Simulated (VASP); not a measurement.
A run of VASP 6.6.1 is set up as follows.

The input INCAR:

```
SYSTEM = Ni2Ge
ALGO     = Fast           ! electronic algorithm
EDIFF    = 1E-6           ! SCF threshold, eV
ENCUT    = 520            ! plane-wave cutoff, eV
GGA      = PS             ! functional
ISIF     = 2              ! what is computed and relaxed
ISMEAR   = 0              ! smearing method
LASPH    = .True.         ! aspherical terms in the spheres
LCHARG   = .False.        ! write CHGCAR
LREAL    = .False.        ! projectors in reciprocal space
LWAVE    = .False.        ! write WAVECAR
NBANDS   = 43             ! bands
NELM     = 80             ! most SCF steps
PREC     = Accurate       ! precision mode
SIGMA    = 0.1            ! smearing width, eV
```

Contents of KPOINTS:

```
k-points
0
Gamma
  12 12 8
  0 0 0
```

The input POSCAR:

```
Ni2Ge
1.0
    4.0514020970      0.0000000000      0.0000000000
   -2.0257010485      3.5086171369      0.0000000000
    0.0000000000      0.0000000000      5.1143406176
Ni Ge
4 2
Direct
    0.6666666667      0.3333333333      0.2500000000
    0.3333333333      0.6666666667      0.7500000000
    0.0000000000      0.0000000000      0.0000000000
    0.0000000000      0.0000000000      0.5000000000
    0.6666666667      0.3333333333      0.7500000000
    0.3333333333      0.6666666667      0.2500000000
```

Potentials or basis: VASP PAW PBE potentials, release 64 (Ni, Ge_d).

The run is started by

```sh
$ cat potpaw_PBE.64/Ni/POTCAR potpaw_PBE.64/Ge_d/POTCAR > POTCAR
$ mpirun -np 1 vasp_std > vasp.out
```

Task: Predict the pressure.

Result: -10.7 GPa.

Task: What does it give for the band gap on the k mesh?

Result: Zero (bands 34 and 35 overlap by 2.50 eV).

Stress tensor (GPa, compression positive):
```
-11.17   0.00   0.00
  0.00 -11.17   0.00
  0.00   0.00  -9.61
```

Caveat: the cell differs from its parent crystal (equal strain along all axes, cell held: +2.0 %); the cell stands under tension; the PAW data sets were made with another functional, which shifts forces and pressure a little. Spin polarisation is off, so any magnetic state and its effect on volume and gap are missing.

The PBEsol single point behind this (6 atoms in its input) took 4.5 min on one MPI rank of Intel Xeon Platinum 8488C (Sapphire Rapids). The host was shared with other jobs, which can slow a run.
